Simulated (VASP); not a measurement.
# CuO in VASP: a series of runs

CuO is run at these levels: PBE, BLYP; tasks: single point.

Everything below comes from runs of VASP 6.6.1. Logs are shortened: lines on timing, memory, paths and dates and some standing lists are left out, and cuts for length are marked.

**1. The cell of the first run**

The typed cell holds 4 atoms: a = 3.054 Å, b = 3.054 Å, c = 5.324 Å, α = 71.30°, β = 71.30°, γ = 58.69°.

**2. Single point, PBE**

Input file INCAR:

```
ALGO = Normal
EDIFF = 1E-6
ENCUT = 820
GGA = PE
GGA_COMPAT = False
ISIF = 2
ISMEAR = -1
LASPH = True
LCHARG = True
LELF = True
LREAL = False
LVHAR = True
LWAVE = False
NBANDS = 33
NELM = 120
PREC = Accurate
SIGMA = 0.05
```

Input file KPOINTS:

```
k-points
0
Gamma
  9 9 5
```

Input file POSCAR:

```
CuO
1.0
    0.0000000000     -2.1165600000     -2.2012224000
   -2.1165600000      0.0000000000     -2.2012224000
    2.1165600000      2.1165600000     -4.4024448000
Cu O
2 2
Direct
    0.5000524649      0.5000882814      0.4996909988
    0.0000524649      1.0000882814      0.9996909988
    0.7499475351      0.7499117186      0.7503090012
    0.2499475351      0.2499117186      0.2503090012
```

Potentials or basis: VASP PAW PBE potentials, release 64 (Cu_sv_GW, O).

On the command line:

```console
> cat potpaw_PBE.64/Cu_sv_GW/POTCAR potpaw_PBE.64/O/POTCAR > POTCAR
> mpirun -np 1 vasp_std > vasp.out
```

OUTCAR:

```text
EDIFF = 1E-6
   ENCUT = 820
   GGA = PE
   ISIF = 2
   ISMEAR = -1
   LASPH = True
   LREAL = False
   NELM = 120
   PREC = Accurate

 ion  position               nearest neighbor table
   1  0.500  0.500  0.500-   4 2.11   4 2.12   3 2.12   3 2.12   4 2.20   3 2.20
   2  0.000  0.000  1.000-   3 2.11   3 2.12   4 2.12   4 2.12   3 2.20   4 2.20
   3  0.750  0.750  0.750-   2 2.11   2 2.12   1 2.12   1 2.12   2 2.20   1 2.20
   4  0.250  0.250  0.250-   1 2.11   1 2.12   2 2.12   2 2.12   1 2.20   2 2.20

  LATTYP: Found a base centered monoclinic cell.
 ALAT       =     5.3236428021
 B/A-ratio  =     0.5622593342
 C/A-ratio  =     1.0000000000
 COS(beta)  =    -0.3677288821

  Lattice vectors:

 A1 = (   0.0000000000,   2.1165600000,   2.2012224000)
 A2 = (   2.1165600000,   0.0000000000,   2.2012224000)
 A3 = (   2.1165600000,   2.1165600000,  -4.4024448000)

Analysis of symmetry for initial positions (statically):
=====================================================================
 Subroutine PRICEL returns following result:

  LATTYP: Found a body centered tetragonal cell.
 ALAT       =     2.9932678576
 C/A-ratio  =     1.4707821049

  Lattice vectors:

 A1 = (  -2.1165600000,   0.0000000000,  -2.2012224000)
 A2 = (   2.1165600000,   0.0000000000,  -2.2012224000)
 A3 = (   0.0000000000,  -2.1165600000,   2.2012224000)

   2 primitive cells build up your supercell.

 Routine SETGRP: Setting up the symmetry group for a
 base centered monoclinic supercell.

 Subroutine GETGRP returns: Found  1 space group operations
 (whereof  1 operations were pure point group operations)
 out of a pool of  4 trial point group operations.

The static configuration has the point symmetry C_1 .

Analysis of symmetry for dynamics (positions and initial velocities):
=====================================================================
 Subroutine PRICEL returns following result:

  LATTYP: Found a body centered tetragonal cell.
 ALAT       =     2.9932678576
 C/A-ratio  =     1.4707821049

  Lattice vectors:

 A1 = (  -2.1165600000,   0.0000000000,  -2.2012224000)
 A2 = (   2.1165600000,   0.0000000000,  -2.2012224000)
 A3 = (   0.0000000000,  -2.1165600000,   2.2012224000)

[... 103 lines left out ...]
   ISPIN  =      1    spin polarized calculation?
   LNONCOLLINEAR =      F non collinear calculations
   LSORBIT =      F    spin-orbit coupling
   LASPH  =      T    aspherical Exc in radial PAW
   ENCUT  =  820.0 eV  60.27 Ry    7.76 a.u.   7.13  7.13 12.43*2*pi/ulx,y,z
   NELM   =    120;   NELMIN=  2; NELMDL= -5     # of ELM steps
   EDIFF  = 0.1E-05   stopping-criterion for ELM
   LREAL  =      F    real-space projection
   EDIFFG = 0.1E-04   stopping-criterion for IOM
   NSW    =      0    number of steps for IOM
   IBRION =     -1    ionic relax: 0-MD 1-quasi-New 2-CG
   NFREE  =      0    steps in history (QN), initial steepest desc. (CG)
   ISIF   =      2    stress and relaxation
   ISYM   =      2    0-nonsym 1-usesym 2-fastsym
   POTIM  = 0.5000    time-step for ionic-motion
   TEBEG  =    0.0;   TEEND  =   0.0 temperature during run
   PSTRESS=    0.0 pullay stress
   NELECT =      50.0000    total number of electrons
   NUPDOWN=      -1.0000    fix difference up-down
   EMIN   =  10.00;   EMAX   =-10.00  energy-range for DOS
   EFERMI =   0.00;   METHOD = LEGACY
   ISMEAR =    -1;   SIGMA  =   0.05  broadening in eV -4-tet -1-fermi 0-gaus
   EFERMI_NEDOS =   21; number of points for ismear=-14 and -15
   IALGO  =     38    algorithm
   IMIX   =      4    mixing-type and parameters
     AMIX     =   0.40;   BMIX     =  1.00
     AMIX_MAG =   1.60;   BMIX_MAG =  1.00
  volume/ion in A,a.u.               =       9.86        66.55
  Fermi-wavevector in a.u.,A,eV,Ry     =   1.771753  3.348127 42.710159  3.139108
  Thomas-Fermi vector in A             =   2.838281
   LORBIT       =      0    0 simple, 1 ext, 2 COOP (PROOUT), +10 PAW based schemes
   GGA     = PE    functional components
   LHFCALC =     F    Hartree Fock is set to
   AEXX    =    0.0000 exact exchange contribution
   IVDW    =     0    specifies the selected vdW correction
   LEPSILON=     F    determine dielectric tensor
   LRPA    =     F    only Hartree local field effects (RPA)
 non-spin polarized calculation
  energy-cutoff  :      820.00
  volume of cell :       39.44
 maximum number of plane-waves:      2117
 NGX is ok and might be reduce to    30

 number of electron      49.9999987 magnetization

 Free energy of the ion-electron system (eV)
  ---------------------------------------------------
  ext. energy  EPLUGINS =         0.00000000
  ---------------------------------------------------
  free energy    TOTEN  =       -19.19237887 eV

  energy without entropy =      -19.17015691  energy(sigma->0) =      -19.18126789

 E-fermi :   5.7242     XC(G=0): -12.5752

 val. band max:        5.7216712005   @ k =   0.3333   0.1111  -0.0000
 cond. band min:       5.7256533370   @ k =  -0.0000  -0.0000   0.4000
 fundamental gap:      0.0039821365
 Fermi energy:         5.7242428035

 k-point     1 :       0.0000    0.0000    0.0000
  band No.  band energies     occupation
      1    -106.3501      2.00000
      2    -106.3493      2.00000
      3     -63.7692      2.00000
      4     -63.7588      2.00000
      5     -63.7582      2.00000
      6     -63.7572      2.00000
[... 853 lines left out ...]
     32      20.6512      0.00000
     33      21.5232      0.00000

 [... further k-points ...]

------------------------ aborting loop because EDIFF is reached ----------------------------------------

  FORCE on cell =-STRESS in cart. coord.  units (eV):
  Direction    XX          YY          ZZ          XY          YZ          ZX
  --------------------------------------------------------------------------------------
  -------------------------------------------------------------------------------------
  Total       -1.3928370     -1.3929205     -1.4476109     -0.0080797      0.0173784      0.0174290
  in kB      -56.5751607    -56.5785505    -58.8000018     -0.3281879      0.7058865      0.7079437
  external PRESSURE =     -57.3179043 kB  Pullay stress =       0.0000000 kB

 VOLUME and BASIS-vectors are now :
 -----------------------------------------------------------------------------
  energy-cutoff  :      820.00
  volume of cell :       39.44
      direct lattice vectors                 reciprocal lattice vectors
     0.000000000 -2.116560000 -2.201222400     0.118116189 -0.354348566 -0.113573258
    -2.116560000  0.000000000 -2.201222400    -0.354348566  0.118116189 -0.113573258
     2.116560000  2.116560000 -4.402444800     0.118116189  0.118116189 -0.113573258

 POSITION                                       TOTAL-FORCE (eV/Angst)
 -----------------------------------------------------------------------------------
     -0.00084     -0.00077     -4.40139         0.008928      0.008186     -0.007075
      2.11572      2.11579     -4.40139         0.008928      0.008186     -0.007075
      0.00084      0.00077     -6.60472        -0.008928     -0.008186      0.007075
      0.00084      0.00077     -2.20227        -0.008928     -0.008186      0.007075
 -----------------------------------------------------------------------------------
    total drift:                               -0.000165      0.000124     -0.000076

  FREE ENERGIE OF THE ION-ELECTRON SYSTEM (eV)
  ---------------------------------------------------
  free  energy   TOTEN  =       -19.1923788683 eV

  energy  without entropy=      -19.1701569060  energy(sigma->0) =      -19.18126789
```

OSZICAR:

```text
N       E                     dE             d eps       ncg     rms          rms(c)
DAV:   1     0.102835627884E+04    0.10284E+04   -0.38492E+04 20725   0.590E+03
DAV:   2     0.838462182416E+02   -0.94451E+03   -0.90549E+03 22271   0.136E+03
DAV:   3    -0.199234680480E+02   -0.10377E+03   -0.10139E+03 25729   0.503E+02
DAV:   4    -0.245531688775E+02   -0.46297E+01   -0.45916E+01 22283   0.122E+02
DAV:   5    -0.246755703597E+02   -0.12240E+00   -0.12213E+00 23076   0.169E+01    0.156E+01
DAV:   6    -0.229202538730E+02    0.17553E+01   -0.40391E+01 23516   0.291E+02    0.154E+01
DAV:   7    -0.191868532681E+02    0.37334E+01   -0.12936E+01 21972   0.258E+02    0.318E+00
DAV:   8    -0.192137987770E+02   -0.26946E-01   -0.11008E+00 23588   0.156E+01    0.167E+00
DAV:   9    -0.191965274055E+02    0.17271E-01   -0.58618E-02 24948   0.108E+01    0.654E-01
DAV:  10    -0.191924224253E+02    0.41050E-02   -0.16633E-02 23484   0.871E+00    0.120E-01
DAV:  11    -0.191925559456E+02   -0.13352E-03   -0.16568E-03 23236   0.273E+00    0.938E-02
DAV:  12    -0.191923796017E+02    0.17634E-03   -0.45708E-04 23660   0.148E+00    0.193E-02
DAV:  13    -0.191923779528E+02    0.16488E-05   -0.33091E-05 20484   0.212E-01    0.781E-03
DAV:  14    -0.191923791742E+02   -0.12213E-05   -0.44022E-06 13036   0.127E-01    0.354E-03
DAV:  15    -0.191923788683E+02    0.30585E-06   -0.82062E-07  9236   0.517E-02
   1 F= -.19192379E+02 E0= -.19181268E+02  d E =-.222220E-01
```

It took 5.5 min on 1 thread of Intel Xeon 6975P-C (Granite Rapids), shared host; peak memory 0.58 GiB.

Results:

- Free energy: -19.1924 eV
- Pressure: -5.7 GPa
- Largest force: 0.014 eV/Å
- Band gap on the k mesh: zero (bands 25 and 26 overlap by 0.91 eV)

Forces in eV/Å, atoms in the order of the input:
```
Cu   0.009  0.008 -0.007
Cu   0.009  0.008 -0.007
O   -0.009 -0.008  0.007
O   -0.009 -0.008  0.007
```

Stress tensor (GPa, compression positive):
```
-5.66 -0.03  0.07
-0.03 -5.66  0.07
 0.07  0.07 -5.88
```

Levels at points of the mesh, in eV from the Fermi level:
```
           k point  band 21  band 22  band 23  band 24  band 25  band 26  band 27  band 28  band 29  band 30
(0.00, 0.00, 0.00)    -2.11    -1.77    -1.75    -1.36     0.57     0.80     1.21     5.62     9.22    13.12
```

Caveat: the cell stands under tension; semilocal functionals often make such compounds metallic where correlation or magnetic order opens a gap, which also shifts bond lengths.

**3. Single point, BLYP**

This run uses another cell than the first one, of 9.98 Å³/atom.

Input file INCAR:

```
AGGAC = 1.0 ; AGGAX = 1.0
ALDAC = 0.0 ; ALDAX = 1.0
ALGO = Normal ; EDIFF = 1E-6
ENCUT = 520 ; GGA = B5
ISIF = 2 ; ISMEAR = -1
LASPH = T ; LCHARG = F
LREAL = F ; LWAVE = F
NBANDS = 25 ; NELM = 60
PREC = Accurate ; SIGMA = 0.05
```

Input file KPOINTS:

```
k-points
0
Gamma
  10 10 6
```

Input file POSCAR:

```
CuO
1.0
    0.0001637162     -2.1551757408     -2.1482696613
   -2.1552759453      0.0002737325     -2.1483796776
    2.1563536213      2.1565834656     -4.2981107637
Cu O
2 2
Direct
    0.4999763451      0.5000123710      0.4999973023
   -0.0000236549      1.0000123710      0.9999973023
    0.7500236549      0.7499876290      0.7500026977
    0.2500236549      0.2499876290      0.2500026977
```

Potentials or basis: VASP PAW PBE potentials, release 64 (Cu, O).

On the command line:

```console
> cat potpaw_PBE.64/Cu/POTCAR potpaw_PBE.64/O/POTCAR > POTCAR
> mpirun -np 1 vasp_std > vasp.out
```

OUTCAR:

```text
EDIFF = 1E-6
   ENCUT = 520
   GGA = B5
   ISIF = 2
   ISMEAR = -1
   LASPH = T
   LREAL = F
   NELM = 60
   PREC = Accurate

 ion  position               nearest neighbor table
   1  0.500  0.500  0.500-   4 2.15   3 2.15   3 2.16   4 2.16   3 2.16   4 2.16
   2  1.000  0.000  1.000-   3 2.15   4 2.15   4 2.16   3 2.16   4 2.16   3 2.16
   3  0.750  0.750  0.750-   2 2.15   1 2.15   1 2.16   2 2.16   1 2.16   2 2.16
   4  0.250  0.250  0.250-   1 2.15   2 2.15   2 2.16   1 2.16   2 2.16   1 2.16

  LATTYP: Found a triclinic cell.
 ALAT       =     3.0431479942
 B/A-ratio  =     1.0016794937
 C/A-ratio  =     1.7318082788
 COS(alpha) =     0.0000615905
 COS(beta)  =     0.2860127168
 COS(gamma) =     0.5008885096

  Lattice vectors:

 A1 = (  -2.1552759453,   0.0002737325,  -2.1483796776)
 A2 = (  -2.1554396615,   2.1554494733,  -0.0001100163)
 A3 = (   2.1563536213,   2.1565834656,  -4.2981107637)

Analysis of symmetry for initial positions (statically):
=====================================================================
 Subroutine PRICEL returns following result:

  LATTYP: Found a triclinic cell.
 ALAT       =     3.0440258304
 B/A-ratio  =     1.4162733438
 C/A-ratio  =     0.9996627882
 COS(alpha) =     0.0001072649
 COS(beta)  =     0.4983028091
 COS(gamma) =     0.7083402614

  Lattice vectors:

 A1 = (   2.1558966414,   0.0005669962,  -2.1490003737)
 A2 = (   4.3111725867,   0.0002932637,  -0.0006206961)
 A3 = (   0.0001637162,  -2.1551757408,  -2.1482696613)

   2 primitive cells build up your supercell.

 Routine SETGRP: Setting up the symmetry group for a
 triclinic supercell.
[... 143 lines left out ...]
   TEBEG  =    0.0;   TEEND  =   0.0 temperature during run
   PSTRESS=    0.0 pullay stress
   NELECT =      34.0000    total number of electrons
   NUPDOWN=      -1.0000    fix difference up-down
   EMIN   =  10.00;   EMAX   =-10.00  energy-range for DOS
   EFERMI =   0.00;   METHOD = LEGACY
   ISMEAR =    -1;   SIGMA  =   0.05  broadening in eV -4-tet -1-fermi 0-gaus
   EFERMI_NEDOS =   21; number of points for ismear=-14 and -15
   IALGO  =     38    algorithm
   IMIX   =      4    mixing-type and parameters
     AMIX     =   0.40;   BMIX     =  1.00
     AMIX_MAG =   1.60;   BMIX_MAG =  1.00
  volume/ion in A,a.u.               =       9.98        67.38
  Fermi-wavevector in a.u.,A,eV,Ry     =   1.551597  2.932093 32.755394  2.407454
  Thomas-Fermi vector in A             =   2.656094
   LORBIT       =      0    0 simple, 1 ext, 2 COOP (PROOUT), +10 PAW based schemes
   GGA     = B5    functional components
   LHFCALC =     F    Hartree Fock is set to
   AEXX    =    0.0000 exact exchange contribution
   IVDW    =     0    specifies the selected vdW correction
   LEPSILON=     F    determine dielectric tensor
   LRPA    =     F    only Hartree local field effects (RPA)
 non-spin polarized calculation
  energy-cutoff  :      520.00
  volume of cell :       39.94
 maximum number of plane-waves:      1087
   NGX = 11   NGY = 11   NGZ = 19

 number of electron      34.0000031 magnetization

 Free energy of the ion-electron system (eV)
  ---------------------------------------------------
  ext. energy  EPLUGINS =         0.00000000
  ---------------------------------------------------
  free energy    TOTEN  =       -17.45773121 eV

  energy without entropy =      -17.43242280  energy(sigma->0) =      -17.44507700

 E-fermi :   5.8203     XC(G=0): -11.5698

 val. band max:        5.8201058900   @ k =   0.3000  -0.1000   0.3333
 cond. band min:       5.8232996381   @ k =  -0.1000   0.2000  -0.0000
 fundamental gap:      0.0031937481
 Fermi energy:         5.8203245776

 k-point     1 :       0.0000    0.0000    0.0000
  band No.  band energies     occupation
      1     -13.1350      2.00000
      2     -12.0010      2.00000
      3      -1.0671      2.00000
      4       1.2516      2.00000
      5       1.2615      2.00000
      6       3.4930      2.00000
[... 661 lines left out ...]
     24      17.2287      0.00000
     25      18.9290      0.00000

 [... further k-points ...]

------------------------ aborting loop because EDIFF is reached ----------------------------------------

  FORCE on cell =-STRESS in cart. coord.  units (eV):
  Direction    XX          YY          ZZ          XY          YZ          ZX
  --------------------------------------------------------------------------------------
  -------------------------------------------------------------------------------------
  Total        0.0850610      0.0849431      0.0875500     -0.0008097      0.0012613     -0.0001618
  in kB        3.4125153      3.4077860      3.5123683     -0.0324829      0.0506006     -0.0064918
  external PRESSURE =       3.4442232 kB  Pullay stress =       0.0000000 kB

 VOLUME and BASIS-vectors are now :
 -----------------------------------------------------------------------------
  energy-cutoff  :      520.00
  volume of cell :       39.94
      direct lattice vectors                 reciprocal lattice vectors
     0.000163716 -2.155175741 -2.148269661     0.115984639 -0.347962188 -0.116401283
    -2.155275945  0.000273733 -2.148379678    -0.347957828  0.115978174 -0.116377529
     2.156353621  2.156583466 -4.298110764     0.115953095  0.115946630 -0.116310529

 POSITION                                       TOTAL-FORCE (eV/Angst)
 -----------------------------------------------------------------------------------
      0.00059      0.00089     -4.29734         0.000298     -0.000414     -0.000340
      2.15648      0.00145     -6.44634         0.000298     -0.000414     -0.000340
      0.00096      0.00122     -6.44611        -0.000298      0.000414      0.000340
      0.00034      0.00038     -2.14873        -0.000298      0.000414      0.000340
 -----------------------------------------------------------------------------------
    total drift:                                0.000005     -0.000003     -0.000011

  FREE ENERGIE OF THE ION-ELECTRON SYSTEM (eV)
  ---------------------------------------------------
  free  energy   TOTEN  =       -17.4577312103 eV

  energy  without entropy=      -17.4324227955  energy(sigma->0) =      -17.44507700
```

Wall time 1.9 min (1 thread of Intel Xeon 6975P-C (Granite Rapids), shared host); peak memory 0.35 GiB.

What came out:

| Property | Result |
| --- | --- |
| Free energy | -17.4577 eV |
| Pressure | 0.3 GPa |
| Band gap on the k mesh | zero (bands 17 and 18 overlap by 1.09 eV) |

Levels at points of the mesh, in eV from the Fermi level:
```csv
k point,band 13,band 14,band 15,band 16,band 17,band 18,band 19,band 20,band 21,band 22
"(0.00, 0.00, 0.00)",-2.07,-1.78,-1.78,-1.37,0.68,0.70,1.46,6.06,9.21,13.60
"(0.50, 0.00, 0.00)",-1.47,-1.47,-0.56,-0.56,-0.40,-0.40,7.03,7.03,9.53,9.53
"(0.00, 0.50, 0.00)",-1.47,-1.47,-0.56,-0.56,-0.40,-0.40,7.03,7.03,9.53,9.53
"(0.50, 0.50, 0.00)",-1.61,-1.61,-1.44,-1.37,0.68,0.70,5.43,6.05,9.22,10.60
"(0.00, 0.00, 0.50)",-1.75,-1.75,-0.20,-0.20,-0.19,-0.19,4.19,4.19,12.07,12.07
"(0.50, 0.00, 0.50)",-1.61,-1.61,-1.44,-1.37,0.68,0.70,5.43,6.06,9.22,10.55
"(0.00, 0.50, 0.50)",-1.61,-1.61,-1.44,-1.37,0.68,0.70,5.43,6.06,9.22,10.55
"(0.50, 0.50, 0.50)",-1.47,-1.47,-0.56,-0.56,-0.41,-0.41,7.04,7.04,9.53,9.53
```

Caveat: the PAW data sets were made with another functional, which shifts forces and pressure a little; semilocal functionals often make such compounds metallic where correlation or magnetic order opens a gap, which also shifts bond lengths. With open d or f shells a metallic result of BLYP can be an artefact of self-interaction; +U or a hybrid may open a gap.
